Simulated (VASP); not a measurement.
# LiNbO3 (C2/m) in VASP: notebook

The runs below take LiNbO3 through single point, with LDA.

Everything below comes from runs of VASP 6.6.1. Logs are shortened: lines on timing, memory, paths and dates and some standing lists are left out, and cuts for length are marked.

**1. The cell of the first run**

It takes space group C2/m (No. 12, monoclinic). Conventional cell: a = 4.971 Å, b = 9.537 Å, c = 4.929 Å, α = 90.00°, β = 102.89°, γ = 90.00°. Li (site symmetry 2) has 6 O at 2.02 to 2.35 Å within 2.7 Å. Nb (site symmetry 2) has 6 O at 1.93 to 2.02 Å within 2.6 Å. O (site symmetry m) has 2 Nb at 1.97 Å and 2 Li at 2.35 Å and 1 O at 2.56 Å within 2.6 Å. O (site symmetry 1) has 2 Nb at 1.93 to 2.02 Å and 2 Li at 2.02 to 2.05 Å and 1 O at 2.50 Å within 2.6 Å.

**2. Single point, LDA**

INCAR reads:

```
SYSTEM = LiNbO3
PREC = Accurate
ENCUT = 520
EDIFF = 1E-6
ISMEAR = 0
SIGMA = 0.02
LREAL = .False.
LASPH = .True.
NELM = 60
ALGO = Normal
ISIF = 2
LWAVE = .False.
LCHARG = .False.
GGA = CA
NBANDS = 45
```

KPOINTS reads:

```
regular mesh
0
Gamma
  6 6 6
  0 0 0
```

POSCAR reads:

```
LiNbO3
1.0
    2.4855520907     -4.7687164826      0.0208351206
    2.4855520907      4.7687164826      0.0208351206
   -1.1394412121      0.0000000000      4.7957515095
Li Nb O
2 2 6
Direct
    0.3414440969      0.6585559031      0.5000000000
    0.6585559031      0.3414440969      0.5000000000
    0.1564328663      0.8435671337      0.0000000000
    0.8435671337      0.1564328663      0.0000000000
    0.7933406175      0.7933406175      0.7915048163
    0.2066593825      0.2066593825      0.2084951837
    0.0377380897      0.4501350482      0.7597546096
    0.5498649518      0.9622619103      0.2402453904
    0.9622619103      0.5498649518      0.2402453904
    0.4501350482      0.0377380897      0.7597546096
```

Potentials or basis: VASP PAW LDA potentials, release 64 (Li_sv, Nb_sv, O).

Launch:

```sh
$ cat potpaw_LDA.64/Li_sv/POTCAR potpaw_LDA.64/Nb_sv/POTCAR potpaw_LDA.64/O/POTCAR > POTCAR
$ mpirun -np 1 vasp_std > vasp.out
```

OUTCAR:

```text
SYSTEM = LiNbO3
   PREC = Accurate
   ENCUT = 520
   EDIFF = 1E-6
   ISMEAR = 0
   LREAL = .False.
   LASPH = .True.
   NELM = 60
   ISIF = 2
   GGA = CA

 ion  position               nearest neighbor table
   1  0.341  0.659  0.500-   9 2.02  10 2.02   7 2.05   8 2.05
   2  0.659  0.341  0.500-   7 2.02   8 2.02   9 2.05  10 2.05
   3  0.156  0.844  0.000-   9 1.93  10 1.93   5 1.97   6 1.97   7 2.02   8 2.02   4 2.98
   4  0.844  0.156  0.000-   7 1.93   8 1.93   5 1.97   6 1.97   9 2.02  10 2.02   3 2.98
   5  0.793  0.793  0.792-   3 1.97   4 1.97
   6  0.207  0.207  0.208-   3 1.97   4 1.97
   7  0.038  0.450  0.760-   4 1.93   3 2.02   2 2.02   1 2.05
   8  0.550  0.962  0.240-   4 1.93   3 2.02   2 2.02   1 2.05
   9  0.962  0.550  0.240-   3 1.93   4 2.02   1 2.02   2 2.05
  10  0.450  0.038  0.760-   3 1.93   4 2.02   1 2.02   2 2.05

  LATTYP: Found a base centered monoclinic cell.
 ALAT       =     4.9712788286
 B/A-ratio  =     1.9185069464
 C/A-ratio  =     0.9915467573
 COS(beta)  =    -0.2229955959

  Lattice vectors:

 A1 = (   2.4855520907,  -4.7687164826,   0.0208351206)
 A2 = (   2.4855520907,   4.7687164826,   0.0208351206)
 A3 = (  -1.1394412121,   0.0000000000,   4.7957515095)

Analysis of symmetry for initial positions (statically):
=====================================================================
 Subroutine PRICEL returns:
 Original cell was already a primitive cell.

 Routine SETGRP: Setting up the symmetry group for a
 base centered monoclinic supercell.

 Subroutine GETGRP returns: Found  4 space group operations
 (whereof  4 operations were pure point group operations)
 out of a pool of  4 trial point group operations.

The static configuration has the point symmetry C_2h.

Analysis of symmetry for dynamics (positions and initial velocities):
=====================================================================
 Subroutine PRICEL returns:
 Original cell was already a primitive cell.

 Routine SETGRP: Setting up the symmetry group for a
 base centered monoclinic supercell.

 Subroutine GETGRP returns: Found  4 space group operations
 (whereof  4 operations were pure point group operations)
 out of a pool of  4 trial point group operations.

The dynamic configuration has the point symmetry C_2h.

 Subroutine INISYM returns: Found  4 space group operations
 (whereof  4 operations are pure point group operations),
 and found     1 'primitive' translations

----------------------------------------------------------------------------------------

                                     Primitive cell

  volume of cell :     113.9135

  direct lattice vectors                    reciprocal lattice vectors
     2.485552091 -4.768716483  0.020835121     0.200762707 -0.104850016  0.047699991
     2.485552091  4.768716483  0.020835121     0.200762707  0.104850016  0.047699991
    -1.139441212  0.000000000  4.795751509    -0.001744425  0.000000000  0.208103428

  length of vectors
     5.377644483  5.377644483  4.929255402     0.231461615  0.231461615  0.208110739

  position of ions in fractional coordinates (direct lattice)
     0.341444097  0.658555903  0.500000000
     0.658555903  0.341444097  0.500000000
     0.156432866  0.843567134  1.000000000
     0.843567134  0.156432866  1.000000000
     0.793340618  0.793340618  0.791504816
     0.206659382  0.206659382  0.208495184
     0.037738090  0.450135048  0.759754610
     0.549864952  0.962261910  0.240245390
     0.962261910  0.549864952  0.240245390
     0.450135048  0.037738090  0.759754610

  ion indices of the primitive-cell ions
   primitive index   ion index
                 1           1
                 2           2
                 3           3
                 4           4
                 5           5
                 6           6
                 7           7
                 8           8
                 9           9
                10          10

----------------------------------------------------------------------------------------

 KPOINTS: regular mesh

Automatic generation of k-mesh.
 Grid dimensions read from file:
 generate k-points for:    6    6    6

 Generating k-lattice:

  Cartesian coordinates                     Fractional coordinates (reciprocal lattice)
     0.033460451 -0.017475003  0.007949998     0.166666667 -0.000000000  0.000000000
     0.033460451  0.017475003  0.007949998    -0.000000000  0.166666667  0.000000000
    -0.000290738  0.000000000  0.034683905     0.000000000  0.000000000  0.166666667

  Length of vectors
     0.038576936  0.038576936  0.034685123

  Shift w.r.t. Gamma in fractional coordinates (k-lattice)
     0.000000000  0.000000000  0.000000000

 Subroutine IBZKPT returns following result:
 ===========================================

 Found     68 irreducible k-points:

 Following reciprocal coordinates:
            Coordinates               Weight
  0.000000  0.000000  0.000000      1.000000
  0.166667 -0.000000 -0.000000      4.000000
  0.333333  0.000000  0.000000      4.000000
  0.500000  0.000000  0.000000      2.000000
  0.166667  0.166667 -0.000000      2.000000
  0.333333  0.166667 -0.000000      4.000000
[... 16 lines left out ...]
 -0.333333  0.166667  0.166667      4.000000
 -0.166667  0.166667  0.166667      4.000000
 [... further k-points ...]
   k-points           NKPTS =     68   k-points in BZ     NKDIM =     68   number of bands    NBANDS=     45
   number of dos      NEDOS =    301   number of ions     NIONS =     10
   total plane-waves  NPLWV =  64000
   dimension x,y,z NGX =    40 NGY =   40 NGZ =   40
   dimension x,y,z NGXF=    80 NGYF=   80 NGZF=   80
   ions per type =               2   2   6
   NGX,Y,Z   is equivalent  to a cutoff of  12.37, 12.37, 13.49 a.u.
   NGXF,Y,Z  is equivalent  to a cutoff of  24.73, 24.73, 26.98 a.u.
 SYSTEM =  LiNbO3
   PREC   = accura    normal or accurate (medium, high low for compatibility)
   ISTART =      0    job   : 0-new  1-cont  2-samecut
   ICHARG =      2    charge: 1-file 2-atom 10-const
   ISPIN  =      1    spin polarized calculation?
   LNONCOLLINEAR =      F non collinear calculations
   LSORBIT =      F    spin-orbit coupling
   LASPH  =      T    aspherical Exc in radial PAW
   ENCUT  =  520.0 eV  38.22 Ry    6.18 a.u.  10.00 10.00  9.17*2*pi/ulx,y,z
   NELM   =     60;   NELMIN=  2; NELMDL= -5     # of ELM steps
   EDIFF  = 0.1E-05   stopping-criterion for ELM
   LREAL  =      F    real-space projection
   EDIFFG = 0.1E-04   stopping-criterion for IOM
   NSW    =      0    number of steps for IOM
   IBRION =     -1    ionic relax: 0-MD 1-quasi-New 2-CG
   NFREE  =      0    steps in history (QN), initial steepest desc. (CG)
   ISIF   =      2    stress and relaxation
   ISYM   =      2    0-nonsym 1-usesym 2-fastsym
   POTIM  = 0.5000    time-step for ionic-motion
   TEBEG  =    0.0;   TEEND  =   0.0 temperature during run
   PSTRESS=    0.0 pullay stress
   NELECT =      68.0000    total number of electrons
   NUPDOWN=      -1.0000    fix difference up-down
   EMIN   =  10.00;   EMAX   =-10.00  energy-range for DOS
   EFERMI =   0.00;   METHOD = LEGACY
   ISMEAR =     0;   SIGMA  =   0.02  broadening in eV -4-tet -1-fermi 0-gaus
   EFERMI_NEDOS =   21; number of points for ismear=-14 and -15
   IALGO  =     38    algorithm
   IMIX   =      4    mixing-type and parameters
     AMIX     =   0.40;   BMIX     =  1.00
     AMIX_MAG =   1.60;   BMIX_MAG =  1.00
  volume/ion in A,a.u.               =      11.39        76.87
  Fermi-wavevector in a.u.,A,eV,Ry     =   1.378434  2.604863 25.852175  1.900081
  Thomas-Fermi vector in A             =   2.503496
   LORBIT       =      0    0 simple, 1 ext, 2 COOP (PROOUT), +10 PAW based schemes
   GGA     = CA    functional components
   LHFCALC =     F    Hartree Fock is set to
   AEXX    =    0.0000 exact exchange contribution
   IVDW    =     0    specifies the selected vdW correction
   LEPSILON=     F    determine dielectric tensor
   LRPA    =     F    only Hartree local field effects (RPA)
 non-spin polarized calculation
 Gauss-broadening in eV      SIGMA  =   0.02
  energy-cutoff  :      520.00
  volume of cell :      113.91
 maximum number of plane-waves:      3082
   NGX = 19   NGY = 19   NGZ = 19

 number of electron      68.0000009 magnetization

 Free energy of the ion-electron system (eV)
  ---------------------------------------------------
  ext. energy  EPLUGINS =         0.00000000
  ---------------------------------------------------
  free energy    TOTEN  =       -86.90870312 eV

  energy without entropy =      -86.90870312  energy(sigma->0) =      -86.90870312

 E-fermi :   2.7229     XC(G=0): -10.7696

 val. band max:        2.6309423210   @ k =   0.5000   0.3333   0.0000
 cond. band min:       6.1593031852   @ k =   0.5000   0.5000   0.0000
 fundamental gap:      3.5283608642
 Fermi energy:         2.7229114552

 k-point     1 :       0.0000    0.0000    0.0000
  band No.  band energies     occupation
      1     -51.3663      2.00000
      2     -51.2600      2.00000
      3     -38.8563      2.00000
      4     -38.8407      2.00000
      5     -28.1668      2.00000
      6     -28.0198      2.00000
[... 37 lines left out ...]
     44      11.4790      0.00000
     45      11.6215      0.00000

 k-point     2 :       0.1667   -0.0000   -0.0000
  band No.  band energies     occupation
      1     -51.3604      2.00000
      2     -51.2660      2.00000
      3     -38.8554      2.00000
      4     -38.8417      2.00000
      5     -28.1631      2.00000
      6     -28.0098      2.00000
[... 37 lines left out ...]
     44      11.5404      0.00000
     45      11.5818      0.00000

 k-point     3 :       0.3333    0.0000    0.0000
  band No.  band energies     occupation
      1     -51.3455      2.00000
      2     -51.2811      2.00000
      3     -38.8529      2.00000
      4     -38.8443      2.00000
      5     -28.1632      2.00000
      6     -27.9722      2.00000
[... 37 lines left out ...]
     44      11.5202      0.00000
     45      11.6618      0.00000

 k-point     4 :       0.5000    0.0000    0.0000
  band No.  band energies     occupation
      1     -51.3343      2.00000
      2     -51.2924      2.00000
      3     -38.8506      2.00000
      4     -38.8465      2.00000
      5     -28.1660      2.00000
      6     -27.9428      2.00000
[... 901 lines left out ...]
     44      11.4202      0.00000
     45      11.9090      0.00000

 k-point    23 :      -0.3333    0.1667    0.1667
  band No.  band energies     occupation
      1     -51.3482      2.00000
      2     -51.2784      2.00000
      3     -38.8540      2.00000
      4     -38.8431      2.00000
      5     -28.1198      2.00000
      6     -28.0067      2.00000
[... 37 lines left out ...]
     44      11.3866      0.00000
     45      11.9046      0.00000

 k-point    24 :      -0.1667    0.1667    0.1667
  band No.  band energies     occupation
      1     -51.3596      2.00000
      2     -51.2669      2.00000
      3     -38.8556      2.00000
      4     -38.8415      2.00000
      5     -28.1253      2.00000
      6     -28.0380      2.00000
[... 37 lines left out ...]
     44      11.3752      0.00000
     45      11.8297      0.00000

 [... further k-points ...]

------------------------ aborting loop because EDIFF is reached ----------------------------------------

  FORCE on cell =-STRESS in cart. coord.  units (eV):
  Direction    XX          YY          ZZ          XY          YZ          ZX
  --------------------------------------------------------------------------------------
  -------------------------------------------------------------------------------------
  Total        0.1825761      0.1560315      0.1078087      0.0000000      0.0000000     -0.0192727
  in kB        2.5679074      2.1945615      1.5163144      0.0000000      0.0000000     -0.2710679
  external PRESSURE =       2.0929278 kB  Pullay stress =       0.0000000 kB

 VOLUME and BASIS-vectors are now :
 -----------------------------------------------------------------------------
  energy-cutoff  :      520.00
  volume of cell :      113.91
      direct lattice vectors                 reciprocal lattice vectors
     2.485552091 -4.768716483  0.020835121     0.200762707 -0.104850016  0.047699991
     2.485552091  4.768716483  0.020835121     0.200762707  0.104850016  0.047699991
    -1.139441212  0.000000000  4.795751509    -0.001744425  0.000000000  0.208103428

 POSITION                                       TOTAL-FORCE (eV/Angst)
 -----------------------------------------------------------------------------------
      1.91583      1.51222      2.41871        -0.000000     -0.009762     -0.000000
      1.91583     -1.51222      2.41871        -0.000000      0.009762     -0.000000
      2.48555      3.27675      0.02084        -0.000000      0.005767     -0.000000
      2.48555     -3.27675      0.02084        -0.000000     -0.005767     -0.000000
      3.04191      0.00000      3.82892        -0.026711     -0.000000     -0.029852
      0.78976      0.00000      1.00850         0.026711     -0.000000      0.029852
      0.34694      1.96660      3.65376         0.022602     -0.009741     -0.023749
      3.48472      1.96660      1.18366        -0.022602     -0.009741      0.023749
      3.48472     -1.96660      1.18366        -0.022602      0.009741      0.023749
      0.34694     -1.96660      3.65376         0.022602      0.009741     -0.023749
 -----------------------------------------------------------------------------------
    total drift:                                0.000000     -0.000000     -0.000000

  FREE ENERGIE OF THE ION-ELECTRON SYSTEM (eV)
  ---------------------------------------------------
  free  energy   TOTEN  =       -86.9087031186 eV

  energy  without entropy=      -86.9087031186  energy(sigma->0) =      -86.90870312
```

Wall time 14 min (1 thread of Oxide Virtual Turin-like, shared host); peak memory 0.35 GiB.

Results:

- Free energy: -86.9087 eV
- Largest force: 0.040 eV/Å
- Band gap on the k mesh: 3.53 eV, indirect (least direct gap 3.55 eV)

Forces in eV/Å, atoms in the order of the input:
```
Li   0.000 -0.010  0.000
Li   0.000  0.010  0.000
Nb   0.000  0.006  0.000
Nb   0.000 -0.006  0.000
O   -0.027  0.000 -0.030
O    0.027  0.000  0.030
O    0.023 -0.010 -0.024
O   -0.023 -0.010  0.024
O   -0.023  0.010  0.024
O    0.023  0.010 -0.024
```

Caveat: the cutoff is under 1.25 times the usual one of these potentials, so pressure, stress and relaxed cells hold a basis-set (Pulay) error.

(Part 1 of 2 ends here.)
